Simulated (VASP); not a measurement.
**Cu2O: vibrations by perturbation theory with LDA**

Crystal: Cu2O.

```
Cu O
1.0
     4.26850    0.00000    0.00000
     0.00000    4.26850    0.00000
     0.00000    0.00000    4.26850
Cu O
4 2
Direct
  0.25000 0.25000 0.25000
  0.25000 0.75000 0.75000
  0.75000 0.75000 0.25000
  0.75000 0.25000 0.75000
  0.00000 0.00000 0.00000
  0.50000 0.50000 0.50000
```

```
Program                : VASP 6.6.1
Task                   : vibrations by perturbation theory
Functional             : LDA
Potentials or basis    : VASP PAW LDA potentials, release 64 (Cu, O)
Cutoff                 : 600 eV
k mesh                 : 8 × 8 × 8
Occupations            : gaussian, width 0.01 eV
Spin                   : no spin polarisation
Dipole correction      : no
Further INCAR settings : ALGO = Normal; EDIFF = 1e-08; NBANDS = 37; IBRION = 8; NSW = 1
```

```
Electronic dielectric tensor (diagonal)                 : 9.05
Born charges (mean of the diagonal)                     : Cu +0.82; O -1.64 e
Highest phonon frequency at Γ, LO-TO splitting left out : 618 cm⁻¹
```

Phonon frequencies in cm⁻¹ (negative: imaginary):
```tsv
q point	frequencies
(0.000, 0.000, 0.000)	-1 -1 -1 66 66 66 72 72 155 155 155 337 508 508 508 618 618 618
```

Electronic dielectric tensor:
```
9.05 0.00 0.00
0.00 9.05 0.00
0.00 0.00 9.05
```

Born effective charge tensors (e):
atom 1, Cu
```
0.82 0.39 0.39
0.39 0.82 0.39
0.39 0.39 0.82
```
atom 2, Cu
```
 0.82 -0.39 -0.39
-0.39  0.82  0.39
-0.39  0.39  0.82
```
atom 3, Cu
```
 0.82  0.39 -0.39
 0.39  0.82 -0.39
-0.39 -0.39  0.82
```
atom 4, Cu
```
 0.82 -0.39  0.39
-0.39  0.82 -0.39
 0.39 -0.39  0.82
```
atom 5, O
```
-1.64  0.00  0.00
 0.00 -1.64  0.00
 0.00  0.00 -1.64
```
atom 6, O
```
-1.64  0.00  0.00
 0.00 -1.64  0.00
 0.00  0.00 -1.64
```

It took 49 min on 1 thread of Oxide Virtual Turin-like Processor, on a shared host, peak memory 1 GiB.

Caveat: the cell stands under pressure or tension, which shifts response properties.
